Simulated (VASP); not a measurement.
# WS2 in VASP: single point with PBEsol

Aim: the single point of WS2 with PBEsol.

Everything below comes from runs of VASP 6.6.1. Logs are shortened: lines on timing, memory, paths and dates and some standing lists are left out, and cuts for length are marked.

## Step 1: The cell of the first run

The cell holds a slab with vacuum, 3 atoms: a = 3.174 Å, b = 3.174 Å, c = 24.940 Å, α = 90.00°, β = 90.00°, γ = 120.00°.

## Step 2: Single point, PBEsol

INCAR

```
  PREC = Accurate
  ENCUT = 400
  EDIFF = 1E-6
  ISMEAR = 0
  SIGMA = 0.04
  LREAL = F
  LASPH = T
  NELM = 120
  ALGO = Normal
  ISIF = 2
  LWAVE = F
  LCHARG = T
  LDIPOL = T
  IDIPOL = 3
  DIPOL = 0.5 0.5 0.372
  GGA = PS
  LELF = T
  LVHAR = T
  LVACPOTAV = T
  NBANDS = 20
  GGA_COMPAT = F
  NELMDL = -8
```

KPOINTS

```
Automatic mesh
0
Gamma
  12 12 1
```

POSCAR

```
WS2
1.0
    3.1743814729      0.0000000000      0.0000000000
   -1.5871907364      2.7490949968      0.0000000000
    0.0000000000      0.0000000000     24.9400000000
S W
2 1
Direct
    0.6666666667      0.3333333333      0.3095398529
    0.6666666667      0.3333333333      0.4344045196
    0.3333333333      0.6666666667      0.3719462280
```

Potentials or basis: VASP PAW PBE potentials, release 64 (S, W_sv).

Started as:

```
cat potpaw_PBE.64/S/POTCAR potpaw_PBE.64/W_sv/POTCAR > POTCAR
mpirun -np 1 vasp_std > vasp.out
```

OUTCAR:

```text
PREC = Accurate
   ENCUT = 400
   EDIFF = 1E-6
   ISMEAR = 0
   LREAL = F
   LASPH = T
   NELM = 120
   ISIF = 2
   GGA = PS
   NELMDL = -8

 ion  position               nearest neighbor table
   1  0.667  0.333  0.310-   3 2.40   3 2.40   3 2.40
   2  0.667  0.333  0.434-   3 2.41   3 2.41   3 2.41
   3  0.333  0.667  0.372-   1 2.40   1 2.40   1 2.40   2 2.41   2 2.41   2 2.41

  LATTYP: Found a hexagonal cell.
 ALAT       =     3.1743814729
 C/A-ratio  =     7.8566486772

  Lattice vectors:

 A1 = (   3.1743814729,   0.0000000000,   0.0000000000)
 A2 = (  -1.5871907364,   2.7490949968,   0.0000000000)
 A3 = (   0.0000000000,   0.0000000000,  24.9400000000)

Analysis of symmetry for initial positions (statically):
=====================================================================
 Subroutine PRICEL returns:
 Original cell was already a primitive cell.

 Routine SETGRP: Setting up the symmetry group for a
 hexagonal supercell.

 Subroutine GETGRP returns: Found  6 space group operations
 (whereof  6 operations were pure point group operations)
 out of a pool of 24 trial point group operations.

The static configuration has the point symmetry C_3v.

Analysis of symmetry for dynamics (positions and initial velocities):
=====================================================================
 Subroutine PRICEL returns:
 Original cell was already a primitive cell.

 Routine SETGRP: Setting up the symmetry group for a
 hexagonal supercell.

 Subroutine GETGRP returns: Found  6 space group operations
 (whereof  6 operations were pure point group operations)
 out of a pool of 24 trial point group operations.

The dynamic configuration has the point symmetry C_3v.

 Subroutine INISYM returns: Found  6 space group operations
 (whereof  6 operations are pure point group operations),
 and found     1 'primitive' translations

----------------------------------------------------------------------------------------

                                     Primitive cell

  volume of cell :     217.6433

  direct lattice vectors                    reciprocal lattice vectors
     3.174381473  0.000000000  0.000000000     0.315022000  0.181878036  0.000000000
    -1.587190736  2.749094997  0.000000000     0.000000000  0.363756073  0.000000000
     0.000000000  0.000000000 24.940000000     0.000000000  0.000000000  0.040096231

  length of vectors
     3.174381473  3.174381473 24.940000000     0.363756073  0.363756073  0.040096231

  position of ions in fractional coordinates (direct lattice)
     0.666666667  0.333333333  0.309539853
     0.666666667  0.333333333  0.434404520
     0.333333333  0.666666667  0.371946228

  ion indices of the primitive-cell ions
   primitive index   ion index
                 1           1
                 2           2
                 3           3

----------------------------------------------------------------------------------------

 KPOINTS: Automatic mesh

Automatic generation of k-mesh.
 Grid dimensions read from file:
 generate k-points for:   12   12    1

 Generating k-lattice:

  Cartesian coordinates                     Fractional coordinates (reciprocal lattice)
     0.026251833  0.015156503  0.000000000     0.083333333  0.000000000  0.000000000
     0.000000000  0.030313006  0.000000000     0.000000000  0.083333333  0.000000000
     0.000000000  0.000000000  0.040096231     0.000000000  0.000000000  1.000000000

  Length of vectors
     0.030313006  0.030313006  0.040096231

  Shift w.r.t. Gamma in fractional coordinates (k-lattice)
     0.000000000  0.000000000  0.000000000

 Subroutine IBZKPT returns following result:
 ===========================================

 Found     19 irreducible k-points:

 Following reciprocal coordinates:
            Coordinates               Weight
  0.000000  0.000000  0.000000      1.000000
  0.083333 -0.000000  0.000000      6.000000
  0.166667 -0.000000  0.000000      6.000000
  0.250000 -0.000000  0.000000      6.000000
  0.333333 -0.000000  0.000000      6.000000
  0.416667 -0.000000  0.000000      6.000000
[... 11 lines left out ...]
  0.333333  0.250000  0.000000     12.000000
  0.333333  0.333333  0.000000      2.000000
   k-points           NKPTS =     19   k-points in BZ     NKDIM =     19   number of bands    NBANDS=     20
   number of dos      NEDOS =    301   number of ions     NIONS =      3
   total plane-waves  NPLWV =  96768
   dimension x,y,z NGX =    24 NGY =   24 NGZ =  168
   dimension x,y,z NGXF=    48 NGYF=   48 NGZF=  336
   ions per type =               2   1
   NGX,Y,Z   is equivalent  to a cutoff of  12.57, 12.57, 11.20 a.u.
   NGXF,Y,Z  is equivalent  to a cutoff of  25.14, 25.14, 22.40 a.u.
 SYSTEM =  unknown system
   PREC   = accura    normal or accurate (medium, high low for compatibility)
   ISTART =      0    job   : 0-new  1-cont  2-samecut
   ICHARG =      2    charge: 1-file 2-atom 10-const
   ISPIN  =      1    spin polarized calculation?
   LNONCOLLINEAR =      F non collinear calculations
   LSORBIT =      F    spin-orbit coupling
   LASPH  =      T    aspherical Exc in radial PAW
   ENCUT  =  400.0 eV  29.40 Ry    5.42 a.u.   5.18  5.18 40.67*2*pi/ulx,y,z
   NELM   =    120;   NELMIN=  2; NELMDL= -8     # of ELM steps
   EDIFF  = 0.1E-05   stopping-criterion for ELM
   LREAL  =      F    real-space projection
   EDIFFG = 0.1E-04   stopping-criterion for IOM
   NSW    =      0    number of steps for IOM
   IBRION =     -1    ionic relax: 0-MD 1-quasi-New 2-CG
   NFREE  =      0    steps in history (QN), initial steepest desc. (CG)
   ISIF   =      2    stress and relaxation
   ISYM   =      2    0-nonsym 1-usesym 2-fastsym
   POTIM  = 0.5000    time-step for ionic-motion
   TEBEG  =    0.0;   TEEND  =   0.0 temperature during run
   PSTRESS=    0.0 pullay stress
   NELECT =      26.0000    total number of electrons
   NUPDOWN=      -1.0000    fix difference up-down
   EMIN   =  10.00;   EMAX   =-10.00  energy-range for DOS
   EFERMI =   0.00;   METHOD = LEGACY
   ISMEAR =     0;   SIGMA  =   0.04  broadening in eV -4-tet -1-fermi 0-gaus
   EFERMI_NEDOS =   21; number of points for ismear=-14 and -15
   IALGO  =     38    algorithm
   IMIX   =      4    mixing-type and parameters
     AMIX     =   0.40;   BMIX     =  1.00
     AMIX_MAG =   1.60;   BMIX_MAG =  1.00
  volume/ion in A,a.u.               =      72.55       489.58
  Fermi-wavevector in a.u.,A,eV,Ry     =   0.806277  1.523642  8.844907  0.650082
  Thomas-Fermi vector in A             =   1.914679
   LORBIT       =      0    0 simple, 1 ext, 2 COOP (PROOUT), +10 PAW based schemes
   GGA     = PS    functional components
   LHFCALC =     F    Hartree Fock is set to
   AEXX    =    0.0000 exact exchange contribution
   IVDW    =     0    specifies the selected vdW correction
   LEPSILON=     F    determine dielectric tensor
   LRPA    =     F    only Hartree local field effects (RPA)
 non-spin polarized calculation
 Gauss-broadening in eV      SIGMA  =   0.04
  energy-cutoff  :      400.00
  volume of cell :      217.64
 maximum number of plane-waves:      3985
 NGX is ok and might be reduce to    24
   NGX = 11   NGY = 11   NGZ = 81

 dipolmoment           0.000000      0.000000      0.000008 electrons x Angstroem

 number of electron      25.9999995 magnetization

 dipolmoment           0.000000      0.000000     -0.000032 electrons x Angstroem

 Free energy of the ion-electron system (eV)
  ---------------------------------------------------
  ext. energy  EPLUGINS =         0.00000000
  ---------------------------------------------------
  free energy    TOTEN  =       -25.24020932 eV

  energy without entropy =      -25.24020932  energy(sigma->0) =      -25.24020932

 E-fermi :  -2.5229     XC(G=0):  -3.1205

 val. band max:       -2.6941955578   @ k =   0.3333   0.3333   0.0000
 cond. band min:      -0.8815519876   @ k =   0.3333   0.3333   0.0000
 fundamental gap:      1.8126435702
 Fermi energy:        -2.5229380767

 k-point     1 :       0.0000    0.0000    0.0000
  band No.  band energies     occupation
      1     -76.6270      2.00000
      2     -40.8815      2.00000
      3     -40.7202      2.00000
      4     -40.7202      2.00000
      5     -17.4918      2.00000
      6     -15.7883      2.00000
[... 12 lines left out ...]
     19       2.7770      0.00000
     20       2.9294      0.00000

 k-point     2 :       0.0833   -0.0000    0.0000
  band No.  band energies     occupation
      1     -76.6258      2.00000
      2     -40.8772      2.00000
      3     -40.7440      2.00000
      4     -40.7257      2.00000
      5     -17.3746      2.00000
      6     -15.7465      2.00000
[... 12 lines left out ...]
     19       2.9151      0.00000
     20       3.2132      0.00000

 k-point     3 :       0.1667   -0.0000    0.0000
  band No.  band energies     occupation
      1     -76.6226      2.00000
      2     -40.8655      2.00000
      3     -40.8085      2.00000
      4     -40.7408      2.00000
      5     -17.0411      2.00000
      6     -15.6276      2.00000
[... 12 lines left out ...]
     19       3.3166      0.00000
     20       3.7491      0.00000

 k-point     4 :       0.2500   -0.0000    0.0000
  band No.  band energies     occupation
      1     -76.6182      2.00000
      2     -40.8955      2.00000
      3     -40.8495      2.00000
      4     -40.7613      2.00000
      5     -16.5454      2.00000
      6     -15.4531      2.00000
[... 12 lines left out ...]
     19       3.9392      0.00000
     20       4.3977      0.00000

 k-point     5 :       0.3333   -0.0000    0.0000
  band No.  band energies     occupation
      1     -76.6138      2.00000
      2     -40.9812      2.00000
      3     -40.8333      2.00000
      4     -40.7816      2.00000
      5     -15.9840      2.00000
      6     -15.2611      2.00000
[... 12 lines left out ...]
     19       4.6006      0.00000
     20       4.7103      0.00000

 k-point     6 :       0.4167   -0.0000    0.0000
  band No.  band energies     occupation
      1     -76.6106      2.00000
      2     -41.0432      2.00000
      3     -40.8215      2.00000
      4     -40.7965      2.00000
      5     -15.5096      2.00000
      6     -15.1066      2.00000
[... 12 lines left out ...]
     19       4.8682      0.00000
     20       5.0286      0.00000

 k-point     7 :       0.5000   -0.0000    0.0000
  band No.  band energies     occupation
      1     -76.6094      2.00000
      2     -41.0657      2.00000
      3     -40.8172      2.00000
      4     -40.8019      2.00000
      5     -15.3164      2.00000
      6     -15.0465      2.00000
[... 12 lines left out ...]
     19       4.9675      0.00000
     20       5.2754      0.00000
[... 162 lines left out ...]
 k-point    15 :       0.3333    0.1667    0.0000
  band No.  band energies     occupation
      1     -76.6094      2.00000
      2     -41.0227      2.00000
      3     -40.8466      2.00000
      4     -40.8172      2.00000
      5     -15.3401      2.00000
      6     -15.0261      2.00000
[... 12 lines left out ...]
     19       5.6140      0.00000
     20       5.8319      0.00000

 k-point    16 :       0.4167    0.1667    0.0000
  band No.  band energies     occupation
      1     -76.6084      2.00000
      2     -41.0376      2.00000
      3     -40.8561      2.00000
      4     -40.8135      2.00000
      5     -15.1701      2.00000
      6     -14.9679      2.00000
[... 12 lines left out ...]
     19       5.9845      0.00000
     20       6.6216      0.00000

 k-point    17 :       0.2500    0.2500    0.0000
  band No.  band energies     occupation
      1     -76.6094      2.00000
      2     -41.0022      2.00000
      3     -40.8676      2.00000
      4     -40.8172      2.00000
      5     -15.3478      2.00000
      6     -15.0192      2.00000
[... 12 lines left out ...]
     19       5.3908      0.00000
     20       5.8506      0.00000

 k-point    18 :       0.3333    0.2500    0.0000
  band No.  band energies     occupation
      1     -76.6078      2.00000
      2     -41.0064      2.00000
      3     -40.9023      2.00000
      4     -40.8113      2.00000
      5     -15.0854      2.00000
      6     -14.9195      2.00000
[... 12 lines left out ...]
     19       5.0935      0.00000
     20       6.4781      0.00000

 k-point    19 :       0.3333    0.3333    0.0000
  band No.  band energies     occupation
      1     -76.6072      2.00000
      2     -40.9793      2.00000
      3     -40.9439      2.00000
      4     -40.8092      2.00000
      5     -14.9900      2.00000
      6     -14.8769      2.00000
[... 12 lines left out ...]
     19       4.4170      0.00000
     20       6.6750      0.00000

------------------------ aborting loop because EDIFF is reached ----------------------------------------

  FORCE on cell =-STRESS in cart. coord.  units (eV):
  Direction    XX          YY          ZZ          XY          YZ          ZX
  --------------------------------------------------------------------------------------
  -------------------------------------------------------------------------------------
  Total       -0.8662811     -0.8662811      0.0052013     -0.0000000      0.0000000      0.0000000
  in kB       -6.3771131     -6.3771131      0.0382889     -0.0000000      0.0000000      0.0000000
  external PRESSURE =      -4.2386458 kB  Pullay stress =       0.0000000 kB

 VOLUME and BASIS-vectors are now :
 -----------------------------------------------------------------------------
  energy-cutoff  :      400.00
  volume of cell :      217.64
      direct lattice vectors                 reciprocal lattice vectors
     3.174381473  0.000000000  0.000000000     0.315022000  0.181878036  0.000000000
    -1.587190736  2.749094997  0.000000000     0.000000000  0.363756073  0.000000000
     0.000000000  0.000000000 24.940000000     0.000000000  0.000000000  0.040096231

 POSITION                                       TOTAL-FORCE (eV/Angst)
 -----------------------------------------------------------------------------------
      1.58719      0.91636      7.71992        -0.000000      0.000000     -0.020544
      1.58719      0.91636     10.83405         0.000000     -0.000000     -0.000714
     -0.00000      1.83273      9.27634        -0.000000     -0.000000      0.021257
 -----------------------------------------------------------------------------------
    total drift:                                0.000000     -0.000000     -0.000102

  FREE ENERGIE OF THE ION-ELECTRON SYSTEM (eV)
  ---------------------------------------------------
  free  energy   TOTEN  =       -25.2402093188 eV

  energy  without entropy=      -25.2402093188  energy(sigma->0) =      -25.24020932

 vacuum level on the upper side and lower side of the slab         3.053         3.054
```

Wall time 5.4 min (1 thread of AMD EPYC 7R43 (Zen 3), shared host); peak memory 0.26 GiB.

Results:

| Item | Value |
| --- | --- |
| Free energy | -25.2402 eV |
| Largest force | 0.021 eV/Å |
| Band gap on the k mesh | 1.81 eV |

Forces in eV/Å, atoms in the order of the input:
```
S    0.000  0.000 -0.021
S    0.000  0.000 -0.001
W    0.000  0.000  0.021
```

Levels at points of the mesh, in eV from the valence-band top:
| k point | band 10 | band 11 | band 12 | band 13 | band 14 | band 15 | band 16 | band 17 |
| --- | --- | --- | --- | --- | --- | --- | --- | --- |
| (0.00, 0.00, 0.00) | -2.08 | -1.64 | -1.64 | -0.01 | 2.93 | 2.93 | 3.14 | 3.14 |
| (0.50, 0.00, 0.00) | -3.45 | -2.10 | -1.26 | -0.93 | 2.88 | 3.35 | 4.09 | 4.83 |

Caveat: the PAW data sets were made with another functional, which shifts forces and pressure a little; spin-orbit coupling is left out, which moves the levels of the heavy elements.
